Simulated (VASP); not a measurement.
# NaHF2 (R-3m) in VASP: a series of runs

Runs on NaHF2. Level: PBEsol+D3(BJ). Tasks: single point.

Everything below comes from runs of VASP 6.6.1. Logs are shortened: lines on timing, memory, paths and dates and some standing lists are left out, and cuts for length are marked.

## Step 1: The cell of the first run

It takes space group R-3m (No. 166, trigonal). The conventional cell has a = 3.188 Å, b = 3.188 Å, c = 13.707 Å, α = 90.00°, β = 90.00°, γ = 120.00°. Na (site symmetry -3m) has 6 F at 2.17 Å and 6 H at 2.93 Å within 3.0 Å. H (site symmetry -3m) has 2 F at 1.14 Å within 1.5 Å. Within 1.5 Å of F (site symmetry 3m) lie 1 H at 1.14 Å.

## Step 2: Single point, PBEsol+D3(BJ)

The input, INCAR:

```
SYSTEM = NaHF2
  PREC = Accurate
  ENCUT = 520
  EDIFF = 1E-6
  ISMEAR = 0
  SIGMA = 0.05
  LREAL = .FALSE.
  LASPH = .TRUE.
  NELM = 80
  ALGO = Normal
  ISIF = 2
  LWAVE = .FALSE.
  LCHARG = .TRUE.
  GGA = PS
  IVDW = 12
  LELF = .TRUE.
  LVHAR = .TRUE.
  NBANDS = 19
```

The input, KPOINTS:

```
Automatic mesh
0
G
  9 9 9
  0 0 0
```

The input, POSCAR:

```
NaHF2
1.0
    1.5939000000      0.9202385941      4.5691544269
   -1.5939000000      0.9202385941      4.5691544269
    0.0000000000     -1.8404771881      4.5691544269
Na H F
1 1 2
Direct
    0.0000000000      0.0000000000      0.0000000000
    0.5000000000      0.5000000000      0.5000000000
    0.4168825606      0.4168825606      0.4168825606
    0.5831174394      0.5831174394      0.5831174394
```

Potentials or basis: VASP PAW PBE potentials, release 64 (Na_pv, H, F).

Command:

```bash
> cat potpaw_PBE.64/Na_pv/POTCAR potpaw_PBE.64/H/POTCAR potpaw_PBE.64/F/POTCAR > POTCAR
> mpirun -np 1 vasp_std > vasp.out
```

OUTCAR:

```text
SYSTEM = NaHF2
   PREC = Accurate
   ENCUT = 520
   EDIFF = 1E-6
   ISMEAR = 0
   LREAL = .FALSE.
   LASPH = .TRUE.
   NELM = 80
   ISIF = 2
   GGA = PS
   IVDW = 12
 IVDW          = 12

 ion  position               nearest neighbor table
   1  0.000  0.000  0.000-   4 2.17   4 2.17   3 2.17   3 2.17   4 2.17   3 2.17
   2  0.500  0.500  0.500-   3 1.14   4 1.14
   3  0.417  0.417  0.417-   2 1.14   1 2.17   1 2.17   1 2.17
   4  0.583  0.583  0.583-   2 1.14   1 2.17   1 2.17   1 2.17

  LATTYP: Found a trigonal (rhomboedric) cell.
 ALAT       =     4.9259038213
 COS(alpha) =     0.7905982624

  Lattice vectors:

 A1 = (   1.5939000000,   0.9202385941,   4.5691544269)
 A2 = (  -1.5939000000,   0.9202385941,   4.5691544269)
 A3 = (   0.0000000000,  -1.8404771881,   4.5691544269)

Analysis of symmetry for initial positions (statically):
=====================================================================
 Subroutine PRICEL returns:
 Original cell was already a primitive cell.

 Routine SETGRP: Setting up the symmetry group for a
 trigonal (rhombohedral) supercell.

 Subroutine GETGRP returns: Found 12 space group operations
 (whereof 12 operations were pure point group operations)
 out of a pool of 12 trial point group operations.

The static configuration has the point symmetry D_3d.

Analysis of symmetry for dynamics (positions and initial velocities):
=====================================================================
 Subroutine PRICEL returns:
 Original cell was already a primitive cell.

 Routine SETGRP: Setting up the symmetry group for a
 trigonal (rhombohedral) supercell.

 Subroutine GETGRP returns: Found 12 space group operations
 (whereof 12 operations were pure point group operations)
 out of a pool of 12 trial point group operations.

The dynamic configuration has the point symmetry D_3d.

 Subroutine INISYM returns: Found 12 space group operations
 (whereof 12 operations are pure point group operations),
 and found     1 'primitive' translations

----------------------------------------------------------------------------------------

                                     Primitive cell

  volume of cell :      40.2113

  direct lattice vectors                    reciprocal lattice vectors
     1.593900000  0.920238594  4.569154427     0.313695966  0.181112450  0.072952959
    -1.593900000  0.920238594  4.569154427    -0.313695966  0.181112450  0.072952959
[... 83 lines left out ...]
   ISPIN  =      1    spin polarized calculation?
   LNONCOLLINEAR =      F non collinear calculations
   LSORBIT =      F    spin-orbit coupling
   LASPH  =      T    aspherical Exc in radial PAW
   ENCUT  =  520.0 eV  38.22 Ry    6.18 a.u.   9.16  9.16  9.16*2*pi/ulx,y,z
   NELM   =     80;   NELMIN=  2; NELMDL= -5     # of ELM steps
   EDIFF  = 0.1E-05   stopping-criterion for ELM
   LREAL  =      F    real-space projection
[... 7 lines left out ...]
   TEBEG  =    0.0;   TEEND  =   0.0 temperature during run
   PSTRESS=    0.0 pullay stress
   NELECT =      22.0000    total number of electrons
   NUPDOWN=      -1.0000    fix difference up-down
   EMIN   =  10.00;   EMAX   =-10.00  energy-range for DOS
   EFERMI =   0.00;   METHOD = LEGACY
   ISMEAR =     0;   SIGMA  =   0.05  broadening in eV -4-tet -1-fermi 0-gaus
   EFERMI_NEDOS =   21; number of points for ismear=-14 and -15
   IALGO  =     38    algorithm
   IMIX   =      4    mixing-type and parameters
     AMIX     =   0.40;   BMIX     =  1.00
     AMIX_MAG =   1.60;   BMIX_MAG =  1.00
  volume/ion in A,a.u.               =      10.05        67.84
  Fermi-wavevector in a.u.,A,eV,Ry     =   1.338956  2.530259 24.392555  1.792802
  Thomas-Fermi vector in A             =   2.467385
   LORBIT       =      0    0 simple, 1 ext, 2 COOP (PROOUT), +10 PAW based schemes
   GGA     = PS    functional components
   LHFCALC =     F    Hartree Fock is set to
   AEXX    =    0.0000 exact exchange contribution
   IVDW    =    12    specifies the selected vdW correction
   LEPSILON=     F    determine dielectric tensor
   LRPA    =     F    only Hartree local field effects (RPA)
 non-spin polarized calculation
 Gauss-broadening in eV      SIGMA  =   0.05
  energy-cutoff  :      520.00
  volume of cell :       40.21
 maximum number of plane-waves:      1095
 NGX is ok and might be reduce to    40

 number of electron      22.0000002 magnetization

 Free energy of the ion-electron system (eV)
  ---------------------------------------------------
  ext. energy  EPLUGINS =         0.00000000
  ---------------------------------------------------
  free energy    TOTEN  =       -17.52331038 eV

  energy without entropy =      -17.52331038  energy(sigma->0) =      -17.52331038

 E-fermi :  -2.9642     XC(G=0):  -9.0631

 val. band max:       -3.1791169194   @ k =   0.4444   0.4444   0.4444
 cond. band min:       4.2686167346   @ k =   0.0000   0.0000   0.0000
 fundamental gap:      7.4477336540
 Fermi energy:        -2.9642251410

 k-point     1 :       0.0000    0.0000    0.0000
  band No.  band energies     occupation
      1     -23.8433      2.00000
      2     -22.8060      2.00000
      3     -20.9909      2.00000
      4     -20.9909      2.00000
      5     -20.6624      2.00000
      6      -8.5108      2.00000
[... 505 lines left out ...]
      6      -7.8534      2.00000
[... 11 lines left out ...]
     18      18.2967      0.00000
     19      19.0136      0.00000

 [... further k-points ...]

------------------------ aborting loop because EDIFF is reached ----------------------------------------

 Edisp (eV)   -0.33311

 E8    (eV) :    -0.1993

  FORCE on cell =-STRESS in cart. coord.  units (eV):
  Direction    XX          YY          ZZ          XY          YZ          ZX
  --------------------------------------------------------------------------------------
  -------------------------------------------------------------------------------------
  Total       1.72222     1.72222     1.11334     0.00000     0.00000     0.00000
  in kB      68.61996    68.61996    44.36001     0.00000     0.00000     0.00000
  external pressure =       60.53 kB  Pullay stress =        0.00 kB

 VOLUME and BASIS-vectors are now :
 -----------------------------------------------------------------------------
  energy-cutoff  :      520.00
  volume of cell :       40.21
      direct lattice vectors                 reciprocal lattice vectors
     1.593900000  0.920238594  4.569154427     0.313695966  0.181112450  0.072952959
    -1.593900000  0.920238594  4.569154427    -0.313695966  0.181112450  0.072952959
     0.000000000 -1.840477188  4.569154427     0.000000000 -0.362224901  0.072952959

 POSITION                                       TOTAL-FORCE (eV/Angst)
 -----------------------------------------------------------------------------------
      0.00000      0.00000      0.00000        -0.000000     -0.000000      0.000000
      0.00000      0.00000      6.85373         0.000000      0.000000      0.000000
      0.00000      0.00000      5.71440         0.000000      0.000000      0.403155
      0.00000      0.00000      7.99306         0.000000     -0.000000     -0.403155
 -----------------------------------------------------------------------------------
    total drift:                               -0.000000     -0.000000     -0.000000

  FREE ENERGIE OF THE ION-ELECTRON SYSTEM (eV)
  ---------------------------------------------------
  free  energy   TOTEN  =       -17.8564249224 eV

  energy  without entropy=      -17.8564249224  energy(sigma->0) =      -17.85642492
```

stdout:

```text
POSCAR found type information on POSCAR NaH F
 POSCAR found :  3 types and       4 ions
 scaLAPACK will be used
 -----------------------------------------------------------------------------
|                                                                             |
|                                                                             |
|     You enforced a specific xc type in the INCAR file but a different       |
|     I HOPE YOU KNOW WHAT YOU ARE DOING!                                     |
|                                                                             |
 -----------------------------------------------------------------------------

 LDA part: xc-table for (Slater+PW92), standard interpolation
 POSCAR, INCAR and KPOINTS ok, starting setup
 FFT: planning ... GRIDC
 FFT: planning ... GRID_SOFT
 FFT: planning ... GRID
 WAVECAR not read
 entering main loop
```

It took 94 s on 1 thread of Intel Xeon Platinum 8259CL at 2.50GHz (Skylake/Cascade Lake), shared host; peak memory 0.26 GiB.

What came out:

* Free energy: -17.8564 eV
* Pressure: 6.1 GPa
* Largest force: 0.403 eV/Å
* Band gap on the k mesh: 7.45 eV (least direct gap 7.72 eV)
* Dispersion energy per atom: -0.083 eV

Forces on the atoms (eV/Å):
```
Na   0.000  0.000  0.000
H    0.000  0.000  0.000
F    0.000  0.000  0.403
F    0.000  0.000 -0.403
```

Stress tensor (GPa, compression positive):
```
6.86 0.00 0.00
0.00 6.86 0.00
0.00 0.00 4.44
```

Caveat: the cell stands under pressure; the PAW data sets were made with another functional, which shifts forces and pressure a little. A k mesh can miss the band edges.

## Step 3: Single point, PBEsol+D3(BJ)

This run uses another cell than the first one, of 10.29 Å³/atom.

The input, INCAR:

```
PREC = Accurate
ENCUT = 520
EDIFF = 1E-6
ISMEAR = 0
SIGMA = 0.05
LREAL = F
LASPH = T
NELM = 100
ALGO = Normal
ISIF = 2
LWAVE = F
LCHARG = F
GGA = PS
IVDW = 12
NBANDS = 19
```

The input, KPOINTS:

```
Automatic mesh
0
Gamma
  9 9 9
```

The input, POSCAR:

```
NaHF2
1.0
    1.6739000000      0.9664266156      4.2401666667
   -1.6739000000      0.9664266156      4.2401666667
    0.0000000000     -1.9328532312      4.2401666667
Na H F
1 1 2
Direct
    0.0000000000      0.0000000000      0.0000000000
    0.5000000000      0.5000000000      0.5000000000
    0.4168825606      0.4168825606      0.4168825606
    0.5831174394      0.5831174394      0.5831174394
```

Potentials or basis: VASP PAW PBE potentials, release 64 (Na_pv, H, F).

Command:

```bash
> cat potpaw_PBE.64/Na_pv/POTCAR potpaw_PBE.64/H/POTCAR potpaw_PBE.64/F/POTCAR > POTCAR
> mpirun -np 1 vasp_std > vasp.out
```

Wall time 64 s (1 thread of Intel Xeon Platinum 8259CL at 2.50GHz (Skylake/Cascade Lake), shared host); peak memory 0.23 GiB.

Results (log left out):

| Property | Result |
| --- | --- |
| Free energy | -17.6751 eV |
| Pressure | 12.4 GPa |
| Largest force | 2.695 eV/Å |
| Band gap on the k mesh | 7.32 eV (least direct gap 7.34 eV) |
| Dispersion energy per atom | -0.081 eV |

Forces on the atoms (eV/Å):
```
Na   0.000  0.000  0.000
H    0.000  0.000  0.000
F    0.000  0.000 -2.695
F    0.000  0.000  2.695
```

Stress tensor (GPa, compression positive):
```
 3.65  0.00  0.00
 0.00  3.65  0.00
 0.00  0.00 29.78
```

Levels at points of the mesh, in eV from the valence-band top:
```
           k point  band 8  band 9  band 10  band 11  band 12  band 13  band 14  band 15
(0.00, 0.00, 0.00)   -0.80   -0.42    -0.42    -0.02     7.32    14.16    15.74    19.57
```

Caveat: the stress differs along the axes, from 4 to 30 GPa; the PAW data sets were made with another functional, which shifts forces and pressure a little.

## Step 4: Single point, PBEsol+D3(BJ)

This run uses another cell than the first one, of 10.43 Å³/atom.

The input, INCAR:

```
  PREC = Accurate
  ENCUT = 520
  EDIFF = 1E-7
  ISMEAR = 0
  SIGMA = 0.05
  LREAL = F
  LASPH = T
  NELM = 100
  ALGO = Normal
  ISIF = 2
  LWAVE = F
  LCHARG = T
  GGA = PS
  IVDW = 12
  LELF = T
  LVHAR = T
  NBANDS = 19
```

The input, KPOINTS:

```
regular mesh
0
Gamma
  9 9 9
```

The input, POSCAR:

```
NaHF2
1.0
    1.8338500000      1.0587737912      3.5822333333
   -1.8338500000      1.0587737912      3.5822333333
    0.0000000000     -2.1175475823      3.5822333333
Na H F
1 1 2
Direct
    0.0000000000      0.0000000000      0.0000000000
    0.5000000000      0.5000000000      0.5000000000
    0.4168825606      0.4168825606      0.4168825606
    0.5831174394      0.5831174394      0.5831174394
```

Command:

```bash
> cat potpaw_PBE.64/Na_pv/POTCAR potpaw_PBE.64/H/POTCAR potpaw_PBE.64/F/POTCAR > POTCAR
> mpirun -np 1 vasp_std > vasp.out
```

It took 47 s on 1 thread of Intel Xeon Platinum 8259CL at 2.50GHz (Skylake/Cascade Lake), shared host; peak memory 0.21 GiB.

It converged, with:

```
Free energy                : -14.5233 eV
Pressure                   : 42.2 GPa
Largest force              : 17.747 eV/Å
Band gap on the k mesh     : 5.79 eV
Dispersion energy per atom : -0.079 eV
```

Forces on the atoms (eV/Å):
```
Na    0.000   0.000   0.000
H     0.000   0.000   0.000
F     0.000   0.000 -17.747
F     0.000   0.000  17.747
```

Stress tensor (GPa, compression positive):
```
 -1.05   0.00   0.00
  0.00  -1.05   0.00
  0.00   0.00 128.60
```

Levels at points of the mesh, in eV from the valence-band top:
```csv
k point,band 7,band 8,band 9,band 10,band 11,band 12,band 13,band 14,band 15,band 16
"(0.00, 0.00, 0.00)",-2.54,-2.54,-1.34,-1.34,0.00,5.79,14.85,16.38,16.38,16.82
```

Caveat: the stress differs along the axes, from -1 to 129 GPa; the PAW data sets were made with another functional, which shifts forces and pressure a little. A k mesh can miss the band edges.

## Step 5: The runs side by side

| cell | gap on the mesh (eV) | pressure (GPa) | largest force (eV/Å) |
| --- | --- | --- | --- |
| a = 4.926 Å, angles 37.8°, 4 atoms | 7.45 | 6.1 | 0.40 |
| a = 4.660 Å, angles 42.1°, 4 atoms | 7.32 | 12.4 | 2.69 |
| a = 4.161 Å, angles 52.3°, 4 atoms | 5.79 | 42.2 | 17.75 |

Alike in all rows: task single point; level PBEsol+D3(BJ); potentials or basis VASP PAW PBE potentials, release 64 (Na_pv, H, F); no spin polarisation; k mesh 9 × 9 × 9; cutoff (eV) 520; smearing gaussian 0.05 eV.

Caveats: the PAW data sets were made with another functional, which shifts forces and pressure a little; the cell stands under pressure (at least some runs); the stress differs along the axes, from 4 to 30 GPa (at least some runs); the stress differs along the axes, from -1 to 129 GPa (at least some runs).

Total energies depend on the potentials used, so only differences within one code and one set of settings carry meaning.
